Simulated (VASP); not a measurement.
Set up this calculation in VASP 6.6.1, as the native input.

```
Task                   : single point
Functional             : PBEsol
Potentials or basis    : VASP PAW PBE potentials, release 64 (Ti_sv)
Cutoff                 : 520 eV
k mesh                 : 7 × 7 × 10
Occupations            : fermi-dirac, width 0.05 eV
Spin                   : no spin polarisation
Dipole correction      : no
Further INCAR settings : ALGO = Normal; EDIFF = 1e-06; NBANDS = 25
```

The structure of Ti lies in POSCAR:

```
Ti
1.0
    4.4005010159      0.0000000000      0.0000000000
   -2.2002505079      3.8109456691      0.0000000000
    0.0000000000      0.0000000000      2.7368785240
Ti
3
Direct
    0.0000000000      0.0000000000      0.0000000000
    0.3333333333      0.6666666667      0.5000000000
    0.6666666667      0.3333333333      0.5000000000
```

This isn't the form of Ti at room conditions, which is hcp.

The input as run:

INCAR

```
SYSTEM = Ti
PREC     = Accurate       ! precision mode
ENCUT    = 520            ! plane-wave cutoff, eV
EDIFF    = 1E-6           ! SCF threshold, eV
ISMEAR   = -1             ! smearing method
SIGMA    = 0.05           ! smearing width, eV
LREAL    = .FALSE.        ! projectors in reciprocal space
LASPH    = .TRUE.         ! aspherical terms in the spheres
NELM     = 60             ! most SCF steps
ALGO     = Normal         ! electronic algorithm
ISIF     = 2              ! what is computed and relaxed
LWAVE    = .FALSE.        ! write WAVECAR
LCHARG   = .TRUE.         ! write CHGCAR
GGA      = PS             ! functional
LELF     = .TRUE.         ! ELF
LVHAR    = .TRUE.       
NBANDS   = 25             ! bands
```

KPOINTS

```
regular mesh
0
G
  7 7 10
  0 0 0
```

Potentials or basis: VASP PAW PBE potentials, release 64 (Ti_sv).

Launch:

```sh
$ cat potpaw_PBE.64/Ti_sv/POTCAR > POTCAR
$ mpirun -np 1 vasp_std > vasp.out
```

It gave:

```
Pressure               : 9.6 GPa
Band gap on the k mesh : zero (bands 18 and 19 overlap by 0.37 eV)
```

Caveat: the cell stands under pressure; the PAW data sets were made with another functional, which shifts forces and pressure a little.

Wall time 50 s on 1 thread of Intel(R) Xeon(R) Platinum 8559C (Emerald Rapids), on a shared host, peak memory 0.18 GiB.
